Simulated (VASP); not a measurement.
# MoS2 in VASP: further runs

MoS2 is run at these levels: LDA; tasks: single point, relaxation of cell and atoms.

Program: VASP 6.6.1. These are calculated values, not measurements. Logs are shortened: lines on timing, memory, paths and dates and some standing lists are left out, and cuts for length are marked.

## 1. The cell of the first run

The cell holds a slab with vacuum, 3 atoms: a = 3.120 Å, b = 3.120 Å, c = 15.615 Å, α = 90.00°, β = 90.00°, γ = 120.00°.

## 2. Single point, LDA

Contents of INCAR:

```
PREC = Accurate ; ENCUT = 520
EDIFF = 1E-6 ; ISMEAR = 0
SIGMA = 0.02 ; LREAL = False
LASPH = True ; NELM = 100
ALGO = Normal ; ISIF = 2
LWAVE = False ; LCHARG = False
GGA = CA ; NBANDS = 20
```

Contents of KPOINTS:

```
regular mesh
0
Gamma
  12 12 2
```

Contents of POSCAR:

```
MoS2
1.0
    3.1197787390      0.0000000000      0.0000000000
   -1.5598893695      2.7018076422      0.0000000000
    0.0000000000      0.0000000000     15.6149804050
S Mo
2 1
Direct
    0.3333333333      0.6666666667      0.9005527082
    0.3333333333      0.6666666667      0.0994472918
    0.0000000000      0.0000000000      0.0000000000
```

Potentials or basis: VASP PAW LDA potentials, release 64 (S, Mo_sv).

The run is started by

```console
$ cat potpaw_LDA.64/S/POTCAR potpaw_LDA.64/Mo_sv/POTCAR > POTCAR
$ mpirun -np 1 vasp_std > vasp.out
```

OUTCAR:

```text
PREC = Accurate
   ENCUT = 520
   EDIFF = 1E-6
   ISMEAR = 0
   LREAL = False
   LASPH = True
   NELM = 100
   ISIF = 2
   GGA = CA

 ion  position               nearest neighbor table
   1  0.333  0.667  0.901-   3 2.38   3 2.38   3 2.38
   2  0.333  0.667  0.099-   3 2.38   3 2.38   3 2.38
   3  0.000  0.000  0.000-   1 2.38   2 2.38   1 2.38   2 2.38   1 2.38   2 2.38

  LATTYP: Found a hexagonal cell.
 ALAT       =     3.1197787390
 C/A-ratio  =     5.0051563625

  Lattice vectors:

 A1 = (   3.1197787390,   0.0000000000,   0.0000000000)
 A2 = (  -1.5598893695,   2.7018076422,   0.0000000000)
 A3 = (   0.0000000000,   0.0000000000,  15.6149804050)

Analysis of symmetry for initial positions (statically):
=====================================================================
 Subroutine PRICEL returns:
 Original cell was already a primitive cell.

 Routine SETGRP: Setting up the symmetry group for a
 hexagonal supercell.

 Subroutine GETGRP returns: Found 12 space group operations
 (whereof 12 operations were pure point group operations)
 out of a pool of 24 trial point group operations.

The static configuration has the point symmetry D_3h.

Analysis of symmetry for dynamics (positions and initial velocities):
=====================================================================
 Subroutine PRICEL returns:
 Original cell was already a primitive cell.

 Routine SETGRP: Setting up the symmetry group for a
 hexagonal supercell.

 Subroutine GETGRP returns: Found 12 space group operations
 (whereof 12 operations were pure point group operations)
 out of a pool of 24 trial point group operations.

The dynamic configuration has the point symmetry D_3h.

 Subroutine INISYM returns: Found 12 space group operations
 (whereof 12 operations are pure point group operations),
 and found     1 'primitive' translations

----------------------------------------------------------------------------------------

                                     Primitive cell

  volume of cell :     131.6193

  direct lattice vectors                    reciprocal lattice vectors
     3.119778739  0.000000000  0.000000000     0.320535552  0.185061287  0.000000000
    -1.559889370  2.701807642  0.000000000     0.000000000  0.370122574  0.000000000
[... 78 lines left out ...]
   PREC   = accura    normal or accurate (medium, high low for compatibility)
   ISTART =      0    job   : 0-new  1-cont  2-samecut
   ICHARG =      2    charge: 1-file 2-atom 10-const
   ISPIN  =      1    spin polarized calculation?
   LNONCOLLINEAR =      F non collinear calculations
   LSORBIT =      F    spin-orbit coupling
   LASPH  =      T    aspherical Exc in radial PAW
   ENCUT  =  520.0 eV  38.22 Ry    6.18 a.u.   5.80  5.80 29.03*2*pi/ulx,y,z
   NELM   =    100;   NELMIN=  2; NELMDL= -5     # of ELM steps
   EDIFF  = 0.1E-05   stopping-criterion for ELM
   LREAL  =      F    real-space projection
   EDIFFG = 0.1E-04   stopping-criterion for IOM
   NSW    =      0    number of steps for IOM
   IBRION =     -1    ionic relax: 0-MD 1-quasi-New 2-CG
   NFREE  =      0    steps in history (QN), initial steepest desc. (CG)
   ISIF   =      2    stress and relaxation
   ISYM   =      2    0-nonsym 1-usesym 2-fastsym
   POTIM  = 0.5000    time-step for ionic-motion
   TEBEG  =    0.0;   TEEND  =   0.0 temperature during run
   PSTRESS=    0.0 pullay stress
   NELECT =      26.0000    total number of electrons
   NUPDOWN=      -1.0000    fix difference up-down
   EMIN   =  10.00;   EMAX   =-10.00  energy-range for DOS
   EFERMI =   0.00;   METHOD = LEGACY
   ISMEAR =     0;   SIGMA  =   0.02  broadening in eV -4-tet -1-fermi 0-gaus
   EFERMI_NEDOS =   21; number of points for ismear=-14 and -15
   IALGO  =     38    algorithm
   IMIX   =      4    mixing-type and parameters
     AMIX     =   0.40;   BMIX     =  1.00
     AMIX_MAG =   1.60;   BMIX_MAG =  1.00
  volume/ion in A,a.u.               =      43.87       296.07
  Fermi-wavevector in a.u.,A,eV,Ry     =   0.953439  1.801738 12.368310  0.909045
  Thomas-Fermi vector in A             =   2.082094
   LORBIT       =      0    0 simple, 1 ext, 2 COOP (PROOUT), +10 PAW based schemes
   GGA     = CA    functional components
   LHFCALC =     F    Hartree Fock is set to
   AEXX    =    0.0000 exact exchange contribution
   IVDW    =     0    specifies the selected vdW correction
   LEPSILON=     F    determine dielectric tensor
   LRPA    =     F    only Hartree local field effects (RPA)
 non-spin polarized calculation
 Gauss-broadening in eV      SIGMA  =   0.02
  energy-cutoff  :      520.00
  volume of cell :      131.62
 maximum number of plane-waves:      3564
 NGX is ok and might be reduce to    24
   NGX = 11   NGY = 11   NGZ = 59

 number of electron      26.0000001 magnetization

 Free energy of the ion-electron system (eV)
  ---------------------------------------------------
  ext. energy  EPLUGINS =         0.00000000
  ---------------------------------------------------
  free energy    TOTEN  =       -24.36676274 eV

  energy without entropy =      -24.36676274  energy(sigma->0) =      -24.36676274

 E-fermi :  -0.6477     XC(G=0):  -5.0735

 val. band max:       -0.9432875988   @ k =   0.3333   0.3333   0.5000
 cond. band min:       0.9265765002   @ k =   0.3333   0.3333   0.0000
 fundamental gap:      1.8698640990
 Fermi energy:        -0.6476684088

 k-point     1 :       0.0000    0.0000    0.0000
  band No.  band energies     occupation
      1     -61.3480      2.00000
      2     -35.7450      2.00000
      3     -35.4477      2.00000
      4     -35.4477      2.00000
      5     -15.1835      2.00000
      6     -13.7873      2.00000
[... 541 lines left out ...]
     19       6.5624      0.00000
     20       7.1216      0.00000

 [... further k-points ...]
[... 5 lines left out ...]
  --------------------------------------------------------------------------------------
  -------------------------------------------------------------------------------------
  Total        0.0522409      0.0522409      0.0268349      0.0000000      0.0000000     -0.0000000
  in kB        0.6359188      0.6359188      0.3266566      0.0000000      0.0000000     -0.0000000
  external PRESSURE =       0.5328314 kB  Pullay stress =       0.0000000 kB

 VOLUME and BASIS-vectors are now :
 -----------------------------------------------------------------------------
  energy-cutoff  :      520.00
  volume of cell :      131.62
      direct lattice vectors                 reciprocal lattice vectors
     3.119778739  0.000000000  0.000000000     0.320535552  0.185061287  0.000000000
    -1.559889370  2.701807642  0.000000000     0.000000000  0.370122574  0.000000000
     0.000000000  0.000000000 15.614980405     0.000000000  0.000000000  0.064041067

 POSITION                                       TOTAL-FORCE (eV/Angst)
 -----------------------------------------------------------------------------------
     -0.00000      1.80121     14.06211         0.000000      0.000000     -0.016792
     -0.00000      1.80121      1.55287         0.000000     -0.000000      0.016792
      0.00000      0.00000      0.00000        -0.000000      0.000000      0.000000
 -----------------------------------------------------------------------------------
    total drift:                                0.000000     -0.000000     -0.000000

  FREE ENERGIE OF THE ION-ELECTRON SYSTEM (eV)
  ---------------------------------------------------
  free  energy   TOTEN  =       -24.3667627391 eV

  energy  without entropy=      -24.3667627391  energy(sigma->0) =      -24.36676274
```

OSZICAR:

```text
N       E                     dE             d eps       ncg     rms          rms(c)
DAV:   1     0.180866774735E+03    0.18087E+03   -0.12263E+04  1808   0.109E+03
DAV:   2    -0.148835794998E+02   -0.19575E+03   -0.19154E+03  2004   0.279E+02
DAV:   3    -0.256027858396E+02   -0.10719E+02   -0.10610E+02  1884   0.588E+01
[... 13 lines left out ...]
DAV:  17    -0.243667362610E+02   -0.95499E-04   -0.56706E-06  1544   0.816E-03    0.325E-03
DAV:  18    -0.243667524766E+02   -0.16216E-04   -0.54098E-07  1472   0.264E-03    0.776E-04
DAV:  19    -0.243667612394E+02   -0.87628E-05   -0.36418E-07  1320   0.192E-03    0.576E-04
DAV:  20    -0.243667624396E+02   -0.12002E-05   -0.36263E-08  1164   0.730E-04    0.279E-04
DAV:  21    -0.243667627391E+02   -0.29947E-06   -0.12301E-08  1064   0.487E-04
   1 F= -.24366763E+02 E0= -.24366763E+02  d E =-.204512E-98
```

stdout:

```text
POSCAR found type information on POSCAR S Mo
 POSCAR found :  2 types and       3 ions
 scaLAPACK will be used
 LDA part: xc-table for (Slater(with rela. corr.)+CA(PZ))
 , standard interpolation
 POSCAR, INCAR and KPOINTS ok, starting setup
 FFT: planning ... GRIDC
 FFT: planning ... GRID_SOFT
 FFT: planning ... GRID
 WAVECAR not read
 entering main loop
```

Wall time 76 s (1 thread of Intel Xeon Platinum 8488C (Sapphire Rapids), shared host); peak memory 0.25 GiB.

Results:

| Item | Value |
| --- | --- |
| Free energy | -24.3668 eV |
| Largest force | 0.017 eV/Å |
| Band gap on the k mesh | 1.87 eV, direct |

Forces in eV/Å, atoms in the order of the input:
```
S    0.000  0.000 -0.017
S    0.000  0.000  0.017
Mo   0.000  0.000  0.000
```

Levels at points of the mesh, in eV from the valence-band top:
| k point | band 10 | band 11 | band 12 | band 13 | band 14 | band 15 | band 16 | band 17 |
| --- | --- | --- | --- | --- | --- | --- | --- | --- |
| (0.00, 0.00, 0.00) | -1.89 | -1.45 | -1.45 | -0.11 | 2.96 | 2.96 | 3.25 | 3.25 |
| (0.50, 0.00, 0.00) | -3.23 | -1.92 | -0.83 | -0.63 | 2.48 | 2.98 | 3.99 | 4.58 |
| (0.00, 0.00, 0.50) | -1.89 | -1.45 | -1.45 | -0.11 | 2.96 | 2.96 | 3.25 | 3.25 |
| (0.50, 0.00, 0.50) | -3.23 | -1.92 | -0.83 | -0.63 | 2.48 | 2.98 | 3.99 | 4.58 |

## 3. Relaxation of cell and atoms, LDA

Contents of INCAR:

```
SYSTEM = MoS2
  ALGO = Normal
  EDIFF = 1E-7
  EDIFFG = -0.01
  ENCUT = 600
  GGA = CA
  IBRION = 2
  ISIF = 3
  ISMEAR = 0
  LASPH = .True.
  LCHARG = .False.
  LREAL = .False.
  LWAVE = .False.
  NELM = 100
  NSW = 80
  PREC = Accurate
  SIGMA = 0.02
```

Contents of KPOINTS:

```
k-points
0
Gamma
  12 12 2
  0 0 0
```

Contents of POSCAR:

```
MoS2
1.0
    3.1204809399      0.0000000000      0.0000000000
   -1.5602404700      2.7024157660      0.0000000000
    0.0000000000      0.0000000000     15.6143764282
S Mo
2 1
Direct
    0.3333333333      0.6666666667      0.9004417677
    0.3333333333      0.6666666667      0.0995582323
    0.0000000000      0.0000000000      0.0000000000
```

Potentials or basis: VASP PAW LDA potentials, release 64 (S, Mo_sv).

The run is started by

```console
$ cat potpaw_LDA.64/S/POTCAR potpaw_LDA.64/Mo_sv/POTCAR > POTCAR
$ mpirun -np 1 vasp_std > vasp.out
```

OUTCAR:

```text
SYSTEM = MoS2
   EDIFF = 1E-7
   EDIFFG = -0.01
   ENCUT = 600
   GGA = CA
   IBRION = 2
   ISIF = 3
   ISMEAR = 0
   LASPH = .True.
   LREAL = .False.
   NELM = 100
   NSW = 80
   PREC = Accurate

 ion  position               nearest neighbor table
   1  0.333  0.667  0.900-   3 2.38   3 2.38   3 2.38
   2  0.333  0.667  0.100-   3 2.38   3 2.38   3 2.38
   3  0.000  0.000  0.000-   1 2.38   2 2.38   1 2.38   2 2.38   1 2.38   2 2.38

  LATTYP: Found a hexagonal cell.
 ALAT       =     3.1204809399
 C/A-ratio  =     5.0038365011

  Lattice vectors:

 A1 = (   3.1204809399,   0.0000000000,   0.0000000000)
 A2 = (  -1.5602404700,   2.7024157660,   0.0000000000)
 A3 = (   0.0000000000,   0.0000000000,  15.6143764282)

Analysis of symmetry for initial positions (statically):
[... 255 lines left out ...]
  ext. energy  EPLUGINS =         0.00000000
  ---------------------------------------------------
  free energy    TOTEN  =       -24.36759656 eV

  energy without entropy =      -24.36759656  energy(sigma->0) =      -24.36759656

 E-fermi :  -0.7686     XC(G=0):  -5.1076

 val. band max:       -0.9456081327   @ k =   0.3333   0.3333   0.5000
 cond. band min:       0.9228998949   @ k =   0.3333   0.3333   0.0000
 fundamental gap:      1.8685080276
 Fermi energy:        -0.7685701298

 k-point     1 :       0.0000    0.0000    0.0000
  band No.  band energies     occupation
      1     -61.3513      2.00000
      2     -35.7481      2.00000
      3     -35.4516      2.00000
      4     -35.4516      2.00000
      5     -15.1822      2.00000
      6     -13.7880      2.00000
[... 457 lines left out ...]
      4     -35.5326      2.00000
      5     -13.7264      2.00000
      6     -13.2158      2.00000
[... 9 lines left out ...]
     16       2.6157      0.00000
     17       3.4128      0.00000

 [... further k-points ...]
[... 5 lines left out ...]
  --------------------------------------------------------------------------------------
  -------------------------------------------------------------------------------------
  Total        0.0265527      0.0265527     -0.0011314     -0.0000000     -0.0000000     -0.0000000
  in kB        0.3232750      0.3232750     -0.0137743     -0.0000000     -0.0000000     -0.0000000
  external PRESSURE =       0.2109252 kB  Pullay stress =       0.0000000 kB
[... 18 lines left out ...]
  FREE ENERGIE OF THE ION-ELECTRON SYSTEM (eV)
  ---------------------------------------------------
  free  energy   TOTEN  =       -24.3675965554 eV

  energy  without entropy=      -24.3675965554  energy(sigma->0) =      -24.36759656

 reached required accuracy - stopping structural energy minimisation
```

CONTCAR:

```text
MoS2
   1.00000000000000
     3.1204004230834554    0.0000000000000015    0.0000000000000000
    -1.5602002115917251    2.7023460363914378    0.0000000000000000
    -0.0000000000000000    0.0000000000000000   15.6061231736687773
  S               Mo
     2     1
Direct
     0.3333333332999970    0.6666666667000030    0.9004680119814925
     0.3333333332999970    0.6666666667000030    0.0995319880185074
     0.0000000000000000    0.0000000000000000    0.0000000000000000

  0.00000000E+00  0.00000000E+00  0.00000000E+00
  0.00000000E+00  0.00000000E+00  0.00000000E+00
  0.00000000E+00  0.00000000E+00  0.00000000E+00
```

Wall time 3.9 min (1 thread of Intel Xeon Platinum 8488C (Sapphire Rapids), shared host); peak memory 0.3 GiB.

Results:

| Item | Value |
| --- | --- |
| Free energy | -24.3676 eV |
| Relaxed cell | a = 3.120 Å, b = 3.120 Å, c = 15.606 Å, α = 90.00°, β = 90.00°, γ = 120.00° |
| Space group after relaxing (to 0.05 Å) | P-6m2 (No. 187) |
| Energy gained by relaxing | 0.0 meV/atom |
| Ionic steps | 3 |
| Largest force after relaxing | 0.003 eV/Å |
| Band gap on the k mesh | 1.87 eV, direct |

Forces in eV/Å, atoms in the order of the input:
```
S    0.000  0.000 -0.003
S    0.000  0.000  0.003
Mo   0.000  0.000  0.000
```

Final structure:
```yaml
crystal:
  lattice:
    - [3.12040, 0.00000, 0.00000]
    - [-1.56020, 2.70235, 0.00000]
    - [0.00000, 0.00000, 15.60612]
  atoms:
    - { symbol: S, position: [0.33333, 0.66667, 0.90047] }
    - { symbol: S, position: [0.33333, 0.66667, 0.09953] }
    - { symbol: Mo, position: [0.00000, 0.00000, 0.00000] }
```
